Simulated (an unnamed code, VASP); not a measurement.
# One calculation of BAs, two programs

The input INCAR:

```
SYSTEM = BAs
PREC = Accurate ; ENCUT = 520
EDIFF = 1E-6 ; ISMEAR = -1
SIGMA = 0.02 ; LREAL = .False.
LASPH = .True. ; NELM = 100
ALGO = Normal ; ISIF = 2
LWAVE = .False. ; LCHARG = .False.
GGA = PE ; NBANDS = 11
```

Contents of KPOINTS:

```
Automatic mesh
0
Gamma
  10 10 10
  0 0 0
```

POSCAR

```
BAs
1.0
    0.0000000000      2.2674904884      2.2674904884
    2.2674904884      0.0000000000      2.2674904884
    2.2674904884      2.2674904884      0.0000000000
B As
1 1
Direct
    0.0000000000      0.0000000000      0.0000000000
    0.2500000000      0.2500000000      0.2500000000
```

Input for the unnamed code:

```yaml
crystal:
  lattice:
    - [0.0, 2.2674904884, 2.2674904884]
    - [2.2674904884, 0.0, 2.2674904884]
    - [2.2674904884, 2.2674904884, 0.0]
  atoms:
    - { symbol: B, position: [0.0, 0.0, 0.0] }
    - { symbol: As, position: [0.25, 0.25, 0.25] }
kpoints:
  mp_grid: { grid: [10, 10, 10] }
  band_path:
    path:
      - [0.0, 0.0, 0.0]
      - [-0.5, -0.5, 0.0]
      - [-0.375, -0.375, 0.25]
      - [-0.375, 0.0, 0.375]
      - [0.0, 0.0, 0.5]
      - [-0.5, -0.25, 0.25]
      - [0.0, 0.4, 0.4]
    npoints: 1
hamiltonian:
  xc: pbe
scf:
  occupations: { method: fermi_dirac, width: 0.02 }
  n_extra_bands: 4
output:
  forces: true
  stress: true
  eigenvalues: true
```

Change from the starting cell: hydrostatic strain -5.2%.

Alike in both runs: task single point; functional PBE; k mesh 10 × 10 × 10; occupations fermi-dirac, width 0.02 eV; no spin polarisation.

|  | VASP | unnamed code |
| --- | --- | --- |
| version | VASP 6.6.1 | unnamed code |
| potentials or method | VASP PAW PBE potentials, release 64 (B, As) | plane waves, PAW |
| plane-wave cutoff (eV) | 520 | 420 |
| valence electrons in the cell | 8 | 18 |

|  | VASP | unnamed code | unnamed code less VASP |
| --- | --- | --- | --- |
| gap on the k mesh at the Fermi level (eV) | 1.00 | 1.02 | +0.012 |
| pressure (GPa) | 34.5 | 33.1 | -1.37 |

Both programs put the cell under a high pressure, so it lies far from rest at this level. With one functional, cell and mesh, what is left measures potentials, basis and numerics. VASP's potentials hold 8 valence electrons a cell and the unnamed code's 18, so a difference there can come from the potentials and not from the codes.
